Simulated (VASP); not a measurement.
# Si8GeSb3S2 in VASP: single point with PBE+D3(BJ)

Aim: the single point of Si8GeSb3S2 with PBE+D3(BJ).

Program: VASP 6.6.1. These are calculated values, not measurements. Logs are shortened: lines on timing, memory, paths and dates and some standing lists are left out, and cuts for length are marked.

### 1 The cell of the first run

The cell holds a disordered packing, 14 atoms: a = 6.543 Å, b = 6.492 Å, c = 7.232 Å, α = 90.87°, β = 78.81°, γ = 84.38°.

### 2 Single point, PBE+D3(BJ)

INCAR reads:

```
SYSTEM = Si8GeSb3S2
  ALGO = Normal
  EDIFF = 1E-6
  ENCUT = 520
  GGA = PE
  ISIF = 2
  ISMEAR = 0
  IVDW = 12
  LASPH = .True.
  LCHARG = .True.
  LELF = .True.
  LREAL = .False.
  LVHAR = .True.
  LWAVE = .False.
  NBANDS = 50
  NELM = 60
  PREC = Accurate
  SIGMA = 0.1
```

KPOINTS reads:

```
k-points
0
Gamma
  5 5 5
  0 0 0
```

POSCAR reads:

```
Si8GeSb3S2
1.0
    6.4993330000      0.3385740000      0.6711220000
    0.3104480000      6.4845780000     -0.0784620000
    0.6718110000     -0.0546590000      7.2000240000
Ge S Sb Si
1 2 3 8
Direct
    0.4503076473      0.5164046360      0.7646691868
    0.7157914003      0.6459427341      0.5297872804
    0.2902507819      0.5808192956      0.2999972525
    0.0152535682      0.2913680491      0.6360448705
    0.0741847257      0.3145195459      0.0152341744
    0.9220547867      0.9821230868      0.2601018521
    0.2405439670      0.7397200798      0.5818830241
    0.4731229681      0.7192849338      0.0544627752
    0.8764018975      0.8066632021      0.7142199421
    0.5570838860      0.2042498172      0.2973492854
    0.3863822017      0.0586764666      0.5634875548
    0.6351204189      0.1284351788      0.7487308775
    0.4304255321      0.0801871762      0.0431894307
    0.8378146216      0.6952403447      0.0293028627
```

Potentials or basis: VASP PAW PBE potentials, release 64 (Ge_d, S, Sb, Si).

Command:

```bash
$ cat potpaw_PBE.64/Ge_d/POTCAR potpaw_PBE.64/S/POTCAR potpaw_PBE.64/Sb/POTCAR potpaw_PBE.64/Si/POTCAR > POTCAR
$ mpirun -np 1 vasp_std > vasp.out
```

OUTCAR:

```text
SYSTEM = Si8GeSb3S2
   EDIFF = 1E-6
   ENCUT = 520
   GGA = PE
   ISIF = 2
   ISMEAR = 0
   IVDW = 12
   LASPH = .True.
   LREAL = .False.
   NELM = 60
   PREC = Accurate
 IVDW          = 12

 ion  position               nearest neighbor table
   1  0.450  0.516  0.765-   2 2.41   7 2.47   8 2.50  12 2.68   5 3.17
   2  0.716  0.646  0.530-   9 2.17   1 2.41   4 3.08   6 3.17
   3  0.290  0.581  0.300-   8 2.20   7 2.22  10 2.86   5 3.28
   4  0.015  0.291  0.636-  11 2.69  12 2.78   5 2.85   2 3.08   7 3.38   9 3.39   9 3.39   6 3.54

   5  0.074  0.315  0.015-  13 2.70  14 2.77   4 2.85   6 2.94   1 3.17   3 3.28
   6  0.922  0.982  0.260-  10 2.63  14 2.65   5 2.94   2 3.17   9 3.46   4 3.54
   7  0.241  0.740  0.582-   3 2.22  11 2.36   9 2.38   1 2.47   4 3.38
   8  0.473  0.719  0.054-   3 2.20  13 2.34  14 2.35   1 2.50
   9  0.876  0.807  0.714-   2 2.17  14 2.38   7 2.38  12 2.47   4 3.39   4 3.39   6 3.46
  10  0.557  0.204  0.297-  11 2.30  13 2.32   6 2.63   3 2.86
  11  0.386  0.059  0.563-  10 2.30   7 2.36  12 2.37   4 2.69
  12  0.635  0.128  0.749-  13 2.33  11 2.37   9 2.47   1 2.68   4 2.78
  13  0.430  0.080  0.043-  10 2.32  12 2.33   8 2.34   5 2.70
  14  0.838  0.695  0.029-   8 2.35   9 2.38   6 2.65   5 2.77

  LATTYP: Found a triclinic cell.
 ALAT       =     8.7542868861
 B/A-ratio  =     0.7416342734
 C/A-ratio  =     0.8260529957
 COS(alpha) =     0.0151395201
 COS(beta)  =     0.1562350139
 COS(gamma) =     0.6684327497

  Lattice vectors:

 A1 = (  -6.1888850000,   6.1460040000,  -0.7495840000)
 A2 = (   0.3104480000,   6.4845780000,  -0.0784620000)
 A3 = (  -0.6718110000,   0.0546590000,  -7.2000240000)

Analysis of symmetry for initial positions (statically):
=====================================================================
 Subroutine PRICEL returns:
 Original cell was already a primitive cell.

 Routine SETGRP: Setting up the symmetry group for a
 triclinic supercell.

 Subroutine GETGRP returns: Found  1 space group operations
 (whereof  1 operations were pure point group operations)
 out of a pool of  2 trial point group operations.

The static configuration has the point symmetry C_1 .

Analysis of symmetry for dynamics (positions and initial velocities):
=====================================================================
 Subroutine PRICEL returns:
 Original cell was already a primitive cell.

 Routine SETGRP: Setting up the symmetry group for a
 triclinic supercell.

 Subroutine GETGRP returns: Found  1 space group operations
 (whereof  1 operations were pure point group operations)
 out of a pool of  2 trial point group operations.

The dynamic configuration has the point symmetry C_1 .

 Subroutine INISYM returns: Found  1 space group operations
 (whereof  1 operations are pure point group operations),
 and found     1 'primitive' translations

----------------------------------------------------------------------------------------

                                     Primitive cell

  volume of cell :     299.7105

  direct lattice vectors                    reciprocal lattice vectors
     6.499333000  0.338574000  0.671122000     0.155766391 -0.007633848 -0.014592012
     0.310448000  6.484578000 -0.078462000    -0.008256045  0.154630821  0.001944225
     0.671811000 -0.054659000  7.200024000    -0.014609123  0.002396643  0.140269750

  length of vectors
     6.542657452  6.492479194  7.231504907     0.156634514  0.154863272  0.141048833

  position of ions in fractional coordinates (direct lattice)
     0.450307647  0.516404636  0.764669187
     0.715791400  0.645942734  0.529787280
     0.290250782  0.580819296  0.299997252
     0.015253568  0.291368049  0.636044871
     0.074184726  0.314519546  0.015234174
     0.922054787  0.982123087  0.260101852
     0.240543967  0.739720080  0.581883024
     0.473122968  0.719284934  0.054462775
     0.876401898  0.806663202  0.714219942
     0.557083886  0.204249817  0.297349285
     0.386382202  0.058676467  0.563487555
     0.635120419  0.128435179  0.748730878
     0.430425532  0.080187176  0.043189431
[... 29 lines left out ...]
  Cartesian coordinates                     Fractional coordinates (reciprocal lattice)
     0.031153278 -0.001526770 -0.002918402     0.200000000  0.000000000 -0.000000000
    -0.001651209  0.030926164  0.000388845    -0.000000000  0.200000000  0.000000000
    -0.002921825  0.000479329  0.028053950    -0.000000000  0.000000000  0.200000000

  Length of vectors
     0.031326903  0.030972654  0.028209767

  Shift w.r.t. Gamma in fractional coordinates (k-lattice)
     0.000000000  0.000000000  0.000000000

 Subroutine IBZKPT returns following result:
 ===========================================

 Found     63 irreducible k-points:

 Following reciprocal coordinates:
            Coordinates               Weight
  0.000000  0.000000  0.000000      1.000000
  0.200000  0.000000  0.000000      2.000000
  0.400000  0.000000  0.000000      2.000000
 -0.000000  0.200000 -0.000000      2.000000
  0.200000  0.200000  0.000000      2.000000
  0.400000  0.200000  0.000000      2.000000
[... 16 lines left out ...]
 -0.200000  0.200000  0.200000      2.000000
  0.000000  0.400000  0.200000      2.000000
 [... further k-points ...]
   k-points           NKPTS =     63   k-points in BZ     NKDIM =     63   number of bands    NBANDS=     50
   number of dos      NEDOS =    301   number of ions     NIONS =     14
   total plane-waves  NPLWV = 129600
   dimension x,y,z NGX =    50 NGY =   48 NGZ =   54
   dimension x,y,z NGXF=   100 NGYF=   96 NGZF=  108
   ions per type =               1   2   3   8
   NGX,Y,Z   is equivalent  to a cutoff of  12.70, 12.29, 12.41 a.u.
   NGXF,Y,Z  is equivalent  to a cutoff of  25.41, 24.58, 24.83 a.u.
 SYSTEM =  Si8GeSb3S2
   PREC   = accura    normal or accurate (medium, high low for compatibility)
   ISTART =      0    job   : 0-new  1-cont  2-samecut
   ICHARG =      2    charge: 1-file 2-atom 10-const
   ISPIN  =      1    spin polarized calculation?
   LNONCOLLINEAR =      F non collinear calculations
   LSORBIT =      F    spin-orbit coupling
   LASPH  =      T    aspherical Exc in radial PAW
   ENCUT  =  520.0 eV  38.22 Ry    6.18 a.u.  12.17 12.07 13.45*2*pi/ulx,y,z
   NELM   =     60;   NELMIN=  2; NELMDL= -5     # of ELM steps
   EDIFF  = 0.1E-05   stopping-criterion for ELM
   LREAL  =      F    real-space projection
   EDIFFG = 0.1E-04   stopping-criterion for IOM
   NSW    =      0    number of steps for IOM
   IBRION =     -1    ionic relax: 0-MD 1-quasi-New 2-CG
   NFREE  =      0    steps in history (QN), initial steepest desc. (CG)
   ISIF   =      2    stress and relaxation
   ISYM   =      2    0-nonsym 1-usesym 2-fastsym
   POTIM  = 0.5000    time-step for ionic-motion
   TEBEG  =    0.0;   TEEND  =   0.0 temperature during run
   PSTRESS=    0.0 pullay stress
   NELECT =      73.0000    total number of electrons
   NUPDOWN=      -1.0000    fix difference up-down
   EMIN   =  10.00;   EMAX   =-10.00  energy-range for DOS
   EFERMI =   0.00;   METHOD = LEGACY
   ISMEAR =     0;   SIGMA  =   0.10  broadening in eV -4-tet -1-fermi 0-gaus
   EFERMI_NEDOS =   21; number of points for ismear=-14 and -15
   IALGO  =     38    algorithm
   IMIX   =      4    mixing-type and parameters
     AMIX     =   0.40;   BMIX     =  1.00
     AMIX_MAG =   1.60;   BMIX_MAG =  1.00
  volume/ion in A,a.u.               =      21.41       144.47
  Fermi-wavevector in a.u.,A,eV,Ry     =   1.022387  1.932030 14.221819  1.045274
  Thomas-Fermi vector in A             =   2.156063
   LORBIT       =      0    0 simple, 1 ext, 2 COOP (PROOUT), +10 PAW based schemes
   GGA     = PE    functional components
   LHFCALC =     F    Hartree Fock is set to
   AEXX    =    0.0000 exact exchange contribution
   IVDW    =    12    specifies the selected vdW correction
   LEPSILON=     F    determine dielectric tensor
   LRPA    =     F    only Hartree local field effects (RPA)
 non-spin polarized calculation
 Gauss-broadening in eV      SIGMA  =   0.10
  energy-cutoff  :      520.00
  volume of cell :      299.71
 maximum number of plane-waves:      8104
 NGX is ok and might be reduce to    50

 number of electron      72.9999998 magnetization

 Free energy of the ion-electron system (eV)
  ---------------------------------------------------
  ext. energy  EPLUGINS =         0.00000000
  ---------------------------------------------------
  free energy    TOTEN  =       -65.68625332 eV

  energy without entropy =      -65.67290444  energy(sigma->0) =      -65.67957888

 E-fermi :   6.6516     XC(G=0):  -9.7820

 val. band max:        6.6494774455   @ k =   0.4000   0.4000   0.4000
 cond. band min:       6.6632085629   @ k =  -0.4000  -0.4000   0.2000
 fundamental gap:      0.0137311174
 Fermi energy:         6.6515533862

 k-point     1 :       0.0000    0.0000    0.0000
  band No.  band energies     occupation
      1     -18.1118      2.00000
      2     -18.0741      2.00000
      3     -18.0580      2.00000
      4     -18.0164      2.00000
      5     -18.0036      2.00000
      6      -7.9166      2.00000
[... 1213 lines left out ...]
     47       9.6307      0.00000
     48       9.8076      0.00000

 [... further k-points ...]

 [bands above 48 left out]

------------------------ aborting loop because EDIFF is reached ----------------------------------------

 Edisp (eV)   -5.08079

 E8    (eV) :    -2.1539

  FORCE on cell =-STRESS in cart. coord.  units (eV):
  Direction    XX          YY          ZZ          XY          YZ          ZX
  --------------------------------------------------------------------------------------
  -------------------------------------------------------------------------------------
  Total       0.06712    -0.43067     0.98353     0.56919     0.24037    -0.01740
  in kB       0.35881    -2.30224     5.25771     3.04273     1.28497    -0.09302
  external pressure =        1.10 kB  Pullay stress =        0.00 kB

 VOLUME and BASIS-vectors are now :
 -----------------------------------------------------------------------------
  energy-cutoff  :      520.00
  volume of cell :      299.71
      direct lattice vectors                 reciprocal lattice vectors
     6.499333000  0.338574000  0.671122000     0.155766391 -0.007633848 -0.014592012
     0.310448000  6.484578000 -0.078462000    -0.008256045  0.154630821  0.001944225
     0.671811000 -0.054659000  7.200024000    -0.014609123  0.002396643  0.140269750

 POSITION                                       TOTAL-FORCE (eV/Angst)
 -----------------------------------------------------------------------------------
      3.60073      3.45933      5.76733        -0.041405     -0.049124      0.051250
      5.20862      4.40206      4.24418         0.088907     -0.175560     -0.076594
      2.26829      3.84824      2.30921        -0.169804      0.002083      0.051344
      0.61689      1.85980      4.56691        -0.028302      0.064875      0.030895
      0.59003      2.06381      0.13480        -0.140785     -0.045075      0.065800
      6.47238      6.66662      2.41449         0.152327      0.044470     -0.156736
      2.18394      4.84641      4.29297        -0.032670      0.099194      0.045180
      3.33487      4.82147      0.65322         0.011036      0.032604     -0.046371
      6.42628      5.48856      5.66728         0.160221     -0.077929      0.037797
      3.88385      1.49684      2.49877        -0.098195      0.128452     -0.194906
      2.90800      0.48051      4.31183        -0.002252     -0.110579      0.083213
      4.67074      1.00696      5.80705        -0.091248      0.133337      0.158803
      2.85139      0.66335      0.59354         0.097631      0.004898     -0.010651
      5.68076      4.79040      0.71871         0.094541     -0.051646     -0.039024
 -----------------------------------------------------------------------------------
    total drift:                                0.000220     -0.000546     -0.000249

  FREE ENERGIE OF THE ION-ELECTRON SYSTEM (eV)
  ---------------------------------------------------
  free  energy   TOTEN  =       -70.7670466685 eV

  energy  without entropy=      -70.7536977880  energy(sigma->0) =      -70.76037223
```

Run time: 18 min. Hardware: 1 thread of AMD EPYC (Zen 3), shared host; peak memory 0.88 GiB.

What came out:

```
Free energy                : -70.7670 eV
Pressure                   : 0.1 GPa
Largest force              : 0.253 eV/Å
Band gap on the k mesh     : zero (an odd number of electrons rules out a gap without spin polarisation)
Dispersion energy per atom : -0.363 eV
```

Forces in eV/Å, atoms in the order of the input:
```
Ge  -0.041 -0.049  0.051
S    0.089 -0.176 -0.077
S   -0.170  0.002  0.051
Sb  -0.028  0.065  0.031
Sb  -0.141 -0.045  0.066
Sb   0.152  0.044 -0.157
Si  -0.033  0.099  0.045
Si   0.011  0.033 -0.046
Si   0.160 -0.078  0.038
Si  -0.098  0.128 -0.195
Si  -0.002 -0.111  0.083
Si  -0.091  0.133  0.159
Si   0.098  0.005 -0.011
Si   0.095 -0.052 -0.039
```

Caveat: spin-orbit coupling is left out, which moves the levels of the heavy elements; an odd number of electrons without spin polarisation forces a metal; a magnetic or distorted state may lie lower.
